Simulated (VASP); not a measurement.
A run of VASP 6.6.1 is set up as follows.

The input INCAR:

```
SYSTEM = TiAl
ALGO = Fast
EDIFF = 1E-6
ENCUT = 520
GGA = PE
ISIF = 2
ISMEAR = 0
LASPH = .TRUE.
LCHARG = .FALSE.
LREAL = .FALSE.
LWAVE = .FALSE.
NBANDS = 14
NELM = 100
PREC = Accurate
SIGMA = 0.15
```

The input KPOINTS:

```
k-points
0
G
  18 18 10
  0 0 0
```

File POSCAR:

```
TiAl
1.0
    2.8571984850      0.0000000000      0.0000000000
   -1.4285992425      2.4744064717      0.0000000000
    0.0000000000      0.0000000000      4.6099997294
Ti Al
1 1
Direct
    0.0000000000      0.0000000000      0.0000000000
    0.3333333333      0.6666666667      0.5000000000
```

Potentials or basis: VASP PAW PBE potentials, release 64 (Ti_sv, Al).

The run is started by

```console
$ cat potpaw_PBE.64/Ti_sv/POTCAR potpaw_PBE.64/Al/POTCAR > POTCAR
$ mpirun -np 1 vasp_std > vasp.out
```

(1) What does it give for the pressure?

(2) What does it give for the band gap on the k mesh?

Answers

(1) 2.6 GPa.

(2) zero (an odd number of electrons rules out a gap without spin polarisation).

Cost: the PBE single point behind this (2 atoms in its input) took 1.7 min (wall time) on one MPI rank of Intel Xeon Platinum 8488C (Sapphire Rapids). The host was shared with other jobs, which can slow a run.
